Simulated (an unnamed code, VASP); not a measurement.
# InSe: VASP beside the unnamed code

```xyz
4
Lattice="8.7262 -0.0117 -0.0070 7.8092 3.8939 -0.0070 7.8092 1.8335 3.4353" Properties=species:S:1:pos:R:3 pbc="T T T"
In    0.0161    0.0038    0.0023
In    2.6944    0.6326    0.3787
Se   15.0158    3.5254    2.1102
Se   20.1540    4.7317    2.8323
```

Alike in both runs: functional PBEsol; k mesh 6 × 6 × 6; no spin polarisation.

The unnamed code relaxed the structure, and its values are those at the end. VASP's run is a single point on that final structure, the one shown.

|  | VASP | unnamed code |
| --- | --- | --- |
| version | VASP 6.6.1 | unnamed code |
| potentials or method | VASP PAW PBE potentials, release 64 (In_d, Se), cutoff 520 eV | plane waves, PAW |
| occupations | gaussian, width 0.01 eV | fixed |
| valence electrons in the cell | 38 | 58 |

```tsv
	VASP	unnamed code	unnamed code less VASP
pressure (GPa)	0.1	0.0	-0.06
rms of the force components (eV/Å)	0.011	0.001	-0.0096
```

VASP's potentials were made for PBE, not for PBEsol. VASP's potentials hold 38 valence electrons a cell and the unnamed code's 58, so a difference there can come from the potentials and not from the codes.
